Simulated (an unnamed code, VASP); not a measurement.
## Two plane-wave programs on PbO

```xyz
4
Lattice="4.0342 0.0000 0.0000 0.0000 4.0342 0.0000 0.0000 0.0000 4.9932" Properties=species:S:1:pos:R:3 pbc="T T T"
Pb    0.0000    2.0171    1.1872
Pb    2.0171    0.0000    3.8060
O     0.0000    0.0000    0.0000
O     2.0171    2.0171    0.0000
```

Alike in both runs: functional PBE; dispersion D3(BJ); k mesh 10 × 10 × 8; occupations gaussian, width 0.02 eV; no spin polarisation.

The unnamed code relaxed the structure, and its values are those at the end. VASP's run is a single point on that final structure, the one shown.

|  | VASP | unnamed code |
| --- | --- | --- |
| version | VASP 6.6.1 | unnamed code |
| potentials or method | VASP PAW PBE potentials, release 64 (Pb_d, O) | scalar-relativistic, plane waves, PAW |
| plane-wave cutoff (eV) | 600 | 420 |
| valence electrons in the cell | 40 | 40 |

|  | VASP | unnamed code | unnamed code less VASP |
| --- | --- | --- | --- |
| gap on the k mesh at the Fermi level (eV) | 1.27 | 1.27 | -0.007 |
| least direct gap on the mesh (eV) | 2.19 | 2.18 | -0.002 |
| pressure (GPa) | 0.0 | 0.0 | -0.04 |
| rms of the force components (eV/Å) | 0.015 | 0.000 | -0.0145 |

The unnamed code's warnings: relaxed geometry near dispersion switch.

Neither program's run includes spin-orbit coupling.

Cost of the runs:

- unnamed code: 104 s of wall time on 1 thread of an Arm Neoverse V2, started by `dft run input.yaml --threads 1 --pin off --max-ram 3072MiB --backend cpu --events-out ev --progress --plain --runs-dir out`.

Each run was timed once on a shared host, so it is rough. The unnamed code's time covers its whole relaxation, of 8 steps. The unnamed code was a development build. These times show the scale of the cost.
